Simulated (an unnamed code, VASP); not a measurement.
GaGeO4 in VASP and in the unnamed code

```xyz
6
Lattice="2.8892 0.0000 0.0000 -1.4446 2.5022 0.0000 0.0000 0.0000 11.2724" Properties=species:S:1:pos:R:3 pbc="T T T"
Ga    0.0000    0.0000    5.6362
Ge    1.4446    0.8341    0.0000
O     1.4446    0.8341    6.7158
O     0.0000    0.0000   10.1136
O     0.0000    0.0000    1.1588
O     1.4446    0.8341    4.5566
```

Change from the starting cell: species swapped into the NbWSe4 type (P-6m2, No. 187).

Alike in both runs: functional PBE; k mesh 12 × 12 × 4; occupations gaussian, width 0.1 eV; no spin polarisation.

The unnamed code relaxed the structure, and its values are those at the end. VASP's run is a single point on that final structure, the one shown.

|  | VASP | unnamed code |
| --- | --- | --- |
| version | VASP 6.6.1 | unnamed code |
| potentials or method | VASP PAW PBE potentials, release 64 (Ga_d, Ge_d, O) | scalar-relativistic, plane waves, PAW |
| plane-wave cutoff (eV) | 520 | 420 |
| valence electrons in the cell | 51 | 51 |

```tsv
	VASP	unnamed code	unnamed code less VASP
gap on the k mesh at the Fermi level (eV)	none	none	-
pressure (GPa)	0.6	0.0	-0.60
rms of the force components (eV/Å)	0.035	0.000	-0.0352
```

A gap of «none» marks a metal or a gap that the smearing closes.

How long it took:

|  | VASP | unnamed code |
| --- | --- | --- |
| wall time | not given | 10 min |
| run on | 1 core | 1 thread |
| processor | Intel Xeon Platinum 8488C (Sapphire Rapids) | Intel Xeon at 2.5 GHz (Skylake/Cascade Lake) |
| launch command | `mpirun -np 1 vasp_std > vasp.out` | `dft run input.yaml --threads 1 --pin off --max-ram 2560MiB --backend cpu --events-out ev --progress --plain --runs-dir out` |

Each time is that of a single run on a shared host, so it is rough. The unnamed code's time covers its whole relaxation, of 21 steps. The unnamed code was a development build. These times show the scale of the cost.
